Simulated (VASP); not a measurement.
# SiSn5: single point with PBE

The system is SiSn5.

```xyz
6
Lattice="3.3486 0.0000 0.0000 -1.6743 2.8999 0.0000 0.0000 0.0000 16.1638" Properties=species:S:1:pos:R:3 pbc="T T T"
Si    1.6743    0.9666    0.0000
Sn    0.0000    0.0000   13.8296
Sn    1.6743    0.9666   10.9075
Sn    0.0000    0.0000    8.0819
Sn    1.6743    0.9666    5.2563
Sn    0.0000    0.0000    2.3342
```

The cell was generated, and may not be a known phase.

| Item | Value |
| --- | --- |
| Program | VASP 6.6.1 |
| Task | single point |
| Functional | PBE |
| Potentials or basis | VASP PAW PBE potentials, release 64 (Si, Sn_d) |
| Cutoff | 500 eV |
| k mesh | 5 × 5 × 1 |
| Occupations | gaussian, width 0.2 eV |
| Spin | no spin polarisation |

| Item | Value |
| --- | --- |
| Pressure | -0.1 GPa |
| Largest force | 0.036 eV/Å |
| Band gap on the k mesh | zero (bands 37 and 38 overlap by 4.84 eV) |

Forces in eV/Å, atoms in the order of the input:
```
Si   0.000  0.000  0.000
Sn   0.000  0.000  0.036
Sn   0.000  0.000 -0.013
Sn   0.000  0.000  0.000
Sn   0.000  0.000  0.013
Sn   0.000  0.000 -0.036
```

Stress tensor (GPa, compression positive):
```
-0.03  0.00  0.00
 0.00 -0.03  0.00
 0.00  0.00 -0.20
```

Levels at points of the mesh, in eV from the Fermi level:
| k point | band 33 | band 34 | band 35 | band 36 | band 37 | band 38 | band 39 | band 40 |
| --- | --- | --- | --- | --- | --- | --- | --- | --- |
| (0.00, 0.00, 0.00) | -1.29 | -0.86 | 3.93 | 4.03 | 4.17 | 4.17 | 6.38 | 6.38 |

It took 36 s on 1 thread of Intel Xeon 8481C, with other jobs on the host, peak memory 0.24 GiB.

Caveat: the k points lie up to 0.43 Å⁻¹ apart, too coarse for converged energies and pressures of a metal; spin-orbit coupling is left out, which moves the levels of the heavy elements.
